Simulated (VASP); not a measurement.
# Na3AlO3 in VASP: further runs

Na3AlO3 is run at these levels: PBE; tasks: single point.

Program: VASP 6.6.1. These are calculated values, not measurements. Logs are shortened: lines on timing, memory, paths and dates and some standing lists are left out, and cuts for length are marked.

## 1. The cell of the first run

Symmetry: P4/mmm, No. 123, tetragonal system. The conventional cell has a = 4.774 Å, b = 4.774 Å, c = 7.336 Å, α = 90.00°, β = 90.00°, γ = 90.00°. Within 3.2 Å of Na (site symmetry mmm) lie 2 Na at 2.39 Å and 6 O at 2.39 to 3.14 Å. Na (site symmetry 4/mmm) has 2 O at 2.03 Å and 4 Na at 2.39 Å within 2.7 Å. Al (site symmetry 4/mmm) has 2 O at 1.63 Å within 2.2 Å. Within 2.2 Å of O (site symmetry 4mm) lie 1 Al at 1.63 Å and 1 Na at 2.03 Å. Within 3.2 Å of O (site symmetry 4/mmm) lie 4 Na at 2.39 Å.

The cell was generated, and may not be a known phase.

## 2. Single point, PBE

Input file INCAR:

```
SYSTEM = Na3AlO3
ALGO = Normal
EDIFF = 1E-6
ENCUT = 600
GGA = PE
GGA_COMPAT = .FALSE.
ISIF = 2
ISMEAR = 0
LASPH = .TRUE.
LCHARG = .FALSE.
LREAL = .FALSE.
LWAVE = .FALSE.
NBANDS = 30
NELM = 120
PREC = Accurate
SIGMA = 0.15
```

Input file KPOINTS:

```
k-points
0
G
  3 3 2
  0 0 0
```

Input file POSCAR:

```
Na3AlO3
1.0
    4.7741862663      0.0000000000      0.0000000000
    0.0000000000      4.7741862663      0.0000000000
    0.0000000000      0.0000000000      7.3359396445
Na Al O
3 1 3
Direct
    0.0000000000      0.5000000000      0.5000000000
    0.5000000000      0.0000000000      0.5000000000
    0.5000000000      0.5000000000      0.5000000000
    0.5000000000      0.5000000000      0.0000000000
    0.5000000000      0.5000000000      0.7771795371
    0.5000000000      0.5000000000      0.2228204629
    0.0000000000      0.0000000000      0.5000000000
```

Potentials or basis: VASP PAW PBE potentials, release 64 (Na_pv, Al, O).

Run with:

```
cat potpaw_PBE.64/Na_pv/POTCAR potpaw_PBE.64/Al/POTCAR potpaw_PBE.64/O/POTCAR > POTCAR
mpirun -np 1 vasp_std > vasp.out
```

OUTCAR:

```text
SYSTEM = Na3AlO3
   EDIFF = 1E-6
   ENCUT = 600
   GGA = PE
   ISIF = 2
   ISMEAR = 0
   LASPH = .TRUE.
   LREAL = .FALSE.
   NELM = 120
   PREC = Accurate

 ion  position               nearest neighbor table
   1  0.000  0.500  0.500-   3 2.39   3 2.39
   2  0.500  0.000  0.500-   3 2.39   3 2.39
   3  0.500  0.500  0.500-   5 2.03   6 2.03   1 2.39   2 2.39   2 2.39   1 2.39
   4  0.500  0.500  0.000-   5 1.63   6 1.63
   5  0.500  0.500  0.777-   4 1.63   3 2.03
   6  0.500  0.500  0.223-   4 1.63   3 2.03
   7  0.000  0.000  0.500-

  LATTYP: Found a simple tetragonal cell.
 ALAT       =     4.7741862663
 C/A-ratio  =     1.5365842963

  Lattice vectors:

 A1 = (   4.7741862663,   0.0000000000,   0.0000000000)
 A2 = (   0.0000000000,   4.7741862663,   0.0000000000)
 A3 = (   0.0000000000,   0.0000000000,   7.3359396445)

Analysis of symmetry for initial positions (statically):
=====================================================================
 Subroutine PRICEL returns:
 Original cell was already a primitive cell.

 Routine SETGRP: Setting up the symmetry group for a
 simple tetragonal supercell.

 Subroutine GETGRP returns: Found 16 space group operations
 (whereof 16 operations were pure point group operations)
 out of a pool of 16 trial point group operations.

The static configuration has the point symmetry D_4h.

Analysis of symmetry for dynamics (positions and initial velocities):
=====================================================================
 Subroutine PRICEL returns:
 Original cell was already a primitive cell.

 Routine SETGRP: Setting up the symmetry group for a
 simple tetragonal supercell.

 Subroutine GETGRP returns: Found 16 space group operations
 (whereof 16 operations were pure point group operations)
 out of a pool of 16 trial point group operations.

The dynamic configuration has the point symmetry D_4h.

 Subroutine INISYM returns: Found 16 space group operations
 (whereof 16 operations are pure point group operations),
 and found     1 'primitive' translations

----------------------------------------------------------------------------------------

                                     Primitive cell

  volume of cell :     167.2070

  direct lattice vectors                    reciprocal lattice vectors
     4.774186266  0.000000000  0.000000000     0.209459779  0.000000000  0.000000000
     0.000000000  4.774186266  0.000000000     0.000000000  0.209459779  0.000000000
     0.000000000  0.000000000  7.335939644     0.000000000  0.000000000  0.136315189

  length of vectors
     4.774186266  4.774186266  7.335939644     0.209459779  0.209459779  0.136315189

  position of ions in fractional coordinates (direct lattice)
     0.000000000  0.500000000  0.500000000
     0.500000000  0.000000000  0.500000000
     0.500000000  0.500000000  0.500000000
     0.500000000  0.500000000  0.000000000
     0.500000000  0.500000000  0.777179537
     0.500000000  0.500000000  0.222820463
     0.000000000  0.000000000  0.500000000

  ion indices of the primitive-cell ions
   primitive index   ion index
                 1           1
                 2           2
                 3           3
                 4           4
                 5           5
                 6           6
                 7           7

----------------------------------------------------------------------------------------

 KPOINTS: k-points

Automatic generation of k-mesh.
 Grid dimensions read from file:
 generate k-points for:    3    3    2

 Generating k-lattice:

  Cartesian coordinates                     Fractional coordinates (reciprocal lattice)
     0.069819926  0.000000000  0.000000000     0.333333333  0.000000000  0.000000000
     0.000000000  0.069819926  0.000000000     0.000000000  0.333333333  0.000000000
     0.000000000  0.000000000  0.068157595     0.000000000  0.000000000  0.500000000

  Length of vectors
     0.069819926  0.069819926  0.068157595

  Shift w.r.t. Gamma in fractional coordinates (k-lattice)
     0.000000000  0.000000000  0.000000000

 Subroutine IBZKPT returns following result:
 ===========================================

 Found      6 irreducible k-points:

 Following reciprocal coordinates:
            Coordinates               Weight
  0.000000  0.000000  0.000000      1.000000
  0.333333  0.000000  0.000000      4.000000
  0.333333  0.333333  0.000000      4.000000
  0.000000  0.000000  0.500000      1.000000
  0.333333  0.000000  0.500000      4.000000
  0.333333  0.333333  0.500000      4.000000
   k-points           NKPTS =      6   k-points in BZ     NKDIM =      6   number of bands    NBANDS=     30
   number of dos      NEDOS =    301   number of ions     NIONS =      7
   total plane-waves  NPLWV =  96000
   dimension x,y,z NGX =    40 NGY =   40 NGZ =   60
   dimension x,y,z NGXF=    80 NGYF=   80 NGZF=  120
   ions per type =               3   1   3
   NGX,Y,Z   is equivalent  to a cutoff of  13.93, 13.93, 13.60 a.u.
   NGXF,Y,Z  is equivalent  to a cutoff of  27.86, 27.86, 27.19 a.u.
 SYSTEM =  Na3AlO3
   PREC   = accura    normal or accurate (medium, high low for compatibility)
   ISTART =      0    job   : 0-new  1-cont  2-samecut
   ICHARG =      2    charge: 1-file 2-atom 10-const
   ISPIN  =      1    spin polarized calculation?
   LNONCOLLINEAR =      F non collinear calculations
   LSORBIT =      F    spin-orbit coupling
   LASPH  =      T    aspherical Exc in radial PAW
   ENCUT  =  600.0 eV  44.10 Ry    6.64 a.u.   9.54  9.54 14.65*2*pi/ulx,y,z
   NELM   =    120;   NELMIN=  2; NELMDL= -5     # of ELM steps
   EDIFF  = 0.1E-05   stopping-criterion for ELM
   LREAL  =      F    real-space projection
   EDIFFG = 0.1E-04   stopping-criterion for IOM
   NSW    =      0    number of steps for IOM
   IBRION =     -1    ionic relax: 0-MD 1-quasi-New 2-CG
   NFREE  =      0    steps in history (QN), initial steepest desc. (CG)
   ISIF   =      2    stress and relaxation
   ISYM   =      2    0-nonsym 1-usesym 2-fastsym
   POTIM  = 0.5000    time-step for ionic-motion
   TEBEG  =    0.0;   TEEND  =   0.0 temperature during run
   PSTRESS=    0.0 pullay stress
   NELECT =      42.0000    total number of electrons
   NUPDOWN=      -1.0000    fix difference up-down
   EMIN   =  10.00;   EMAX   =-10.00  energy-range for DOS
   EFERMI =   0.00;   METHOD = LEGACY
   ISMEAR =     0;   SIGMA  =   0.15  broadening in eV -4-tet -1-fermi 0-gaus
   EFERMI_NEDOS =   21; number of points for ismear=-14 and -15
   IALGO  =     38    algorithm
   IMIX   =      4    mixing-type and parameters
     AMIX     =   0.40;   BMIX     =  1.00
     AMIX_MAG =   1.60;   BMIX_MAG =  1.00
  volume/ion in A,a.u.               =      23.89       161.20
  Fermi-wavevector in a.u.,A,eV,Ry     =   1.032935  1.951965 14.516808  1.066955
  Thomas-Fermi vector in A             =   2.167157
   LORBIT       =      0    0 simple, 1 ext, 2 COOP (PROOUT), +10 PAW based schemes
   GGA     = PE    functional components
   LHFCALC =     F    Hartree Fock is set to
   AEXX    =    0.0000 exact exchange contribution
   IVDW    =     0    specifies the selected vdW correction
   LEPSILON=     F    determine dielectric tensor
   LRPA    =     F    only Hartree local field effects (RPA)
 non-spin polarized calculation
 Gauss-broadening in eV      SIGMA  =   0.15
  energy-cutoff  :      600.00
  volume of cell :      167.21
 maximum number of plane-waves:      5598
 NGX is ok and might be reduce to    40
   NGX = 19   NGY = 19   NGZ = 29

 number of electron      42.0000003 magnetization

 Free energy of the ion-electron system (eV)
  ---------------------------------------------------
  ext. energy  EPLUGINS =         0.00000000
  ---------------------------------------------------
  free energy    TOTEN  =       -28.90559054 eV

  energy without entropy =      -28.88269501  energy(sigma->0) =      -28.89414278

 E-fermi :  -0.1862     XC(G=0):  -6.6041

 val. band max:       -0.2929263809   @ k =   0.0000   0.0000   0.0000
 cond. band min:       0.5204402799   @ k =   0.0000   0.0000   0.5000
 fundamental gap:      0.8133666607
 Fermi energy:        -0.1862213662

 k-point     1 :       0.0000    0.0000    0.0000
  band No.  band energies     occupation
      1     -25.3802      2.00000
      2     -25.3802      2.00000
      3     -24.9096      2.00000
      4     -24.2334      2.00000
      5     -24.2334      2.00000
      6     -24.1398      2.00000
[... 22 lines left out ...]
     29       7.4633      0.00000
     30       7.4633      0.00000

 k-point     2 :       0.3333    0.0000    0.0000
  band No.  band energies     occupation
      1     -25.3781      2.00000
      2     -25.2591      2.00000
      3     -24.9058      2.00000
      4     -24.3677      2.00000
      5     -24.2333      2.00000
      6     -24.1438      2.00000
[... 22 lines left out ...]
     29       6.9544      0.00000
     30       7.1007      0.00000

 k-point     3 :       0.3333    0.3333    0.0000
  band No.  band energies     occupation
      1     -25.2580      2.00000
      2     -25.2559      2.00000
      3     -24.9020      2.00000
      4     -24.3870      2.00000
      5     -24.3480      2.00000
      6     -24.1438      2.00000
[... 22 lines left out ...]
     29       5.8834      0.00000
     30       7.0144      0.00000

 k-point     4 :       0.0000    0.0000    0.5000
  band No.  band energies     occupation
      1     -25.3802      2.00000
      2     -25.3802      2.00000
      3     -24.9103      2.00000
      4     -24.2333      2.00000
      5     -24.2333      2.00000
      6     -24.1397      2.00000
[... 22 lines left out ...]
     29       6.6165      0.00000
     30       7.4633      0.00000

 k-point     5 :       0.3333    0.0000    0.5000
  band No.  band energies     occupation
      1     -25.3781      2.00000
      2     -25.2591      2.00000
      3     -24.9064      2.00000
      4     -24.3677      2.00000
      5     -24.2333      2.00000
      6     -24.1439      2.00000
[... 22 lines left out ...]
     29       7.0054      0.00000
     30       7.1397      0.00000

 k-point     6 :       0.3333    0.3333    0.5000
  band No.  band energies     occupation
      1     -25.2580      2.00000
      2     -25.2559      2.00000
      3     -24.9026      2.00000
      4     -24.3870      2.00000
      5     -24.3480      2.00000
      6     -24.1438      2.00000
[... 22 lines left out ...]
     29       6.8869      0.00000
     30       7.1321      0.00000

------------------------ aborting loop because EDIFF is reached ----------------------------------------

  FORCE on cell =-STRESS in cart. coord.  units (eV):
  Direction    XX          YY          ZZ          XY          YZ          ZX
  --------------------------------------------------------------------------------------
  -------------------------------------------------------------------------------------
  Total        0.4866442      0.4866442      0.7317920      0.0000000      0.0000000      0.0000000
  in kB        4.6630244      4.6630244      7.0120306      0.0000000      0.0000000      0.0000000
  external PRESSURE =       5.4460264 kB  Pullay stress =       0.0000000 kB

 VOLUME and BASIS-vectors are now :
 -----------------------------------------------------------------------------
  energy-cutoff  :      600.00
  volume of cell :      167.21
      direct lattice vectors                 reciprocal lattice vectors
     4.774186266  0.000000000  0.000000000     0.209459779  0.000000000  0.000000000
     0.000000000  4.774186266  0.000000000     0.000000000  0.209459779  0.000000000
     0.000000000  0.000000000  7.335939644     0.000000000  0.000000000  0.136315189

 POSITION                                       TOTAL-FORCE (eV/Angst)
 -----------------------------------------------------------------------------------
      0.00000      2.38709      3.66797        -0.000000     -0.000000      0.000000
      2.38709      0.00000      3.66797        -0.000000     -0.000000      0.000000
      2.38709      2.38709      3.66797        -0.000000     -0.000000      0.000000
      2.38709      2.38709      0.00000        -0.000000     -0.000000      0.000000
      2.38709      2.38709      5.70134         0.000000      0.000000     -0.127372
      2.38709      2.38709      1.63460        -0.000000     -0.000000      0.127372
      0.00000      0.00000      3.66797        -0.000000     -0.000000      0.000000
 -----------------------------------------------------------------------------------
    total drift:                                0.000000      0.000000     -0.000000

  FREE ENERGIE OF THE ION-ELECTRON SYSTEM (eV)
  ---------------------------------------------------
  free  energy   TOTEN  =       -28.9055905408 eV

  energy  without entropy=      -28.8826950123  energy(sigma->0) =      -28.89414278
```

Run time: 51 s. Hardware: 1 thread of Intel Xeon (Emerald Rapids), shared host; peak memory 0.3 GiB.

What came out:

```yaml
Free_energy: -28.9056 eV
Pressure: 0.5 GPa
Largest_force: 0.127 eV/Å
Band_gap_on_the_k_mesh: 0.05 eV (least direct gap 0.14 eV)
```

Forces on the atoms (eV/Å):
```
Na   0.000  0.000  0.000
Na   0.000  0.000  0.000
Na   0.000  0.000  0.000
Al   0.000  0.000  0.000
O    0.000  0.000 -0.127
O    0.000  0.000  0.127
O    0.000  0.000  0.000
```

Caveat: the k points lie up to 0.44 Å⁻¹ apart; the smearing spreads over this small gap; semilocal functionals underestimate gaps, and a narrow one can read as zero. A k mesh can miss the band edges.

(Continued in part 2 of 2.)

The gap in the log of VASP goes by the Fermi energy; the results here count the filled bands.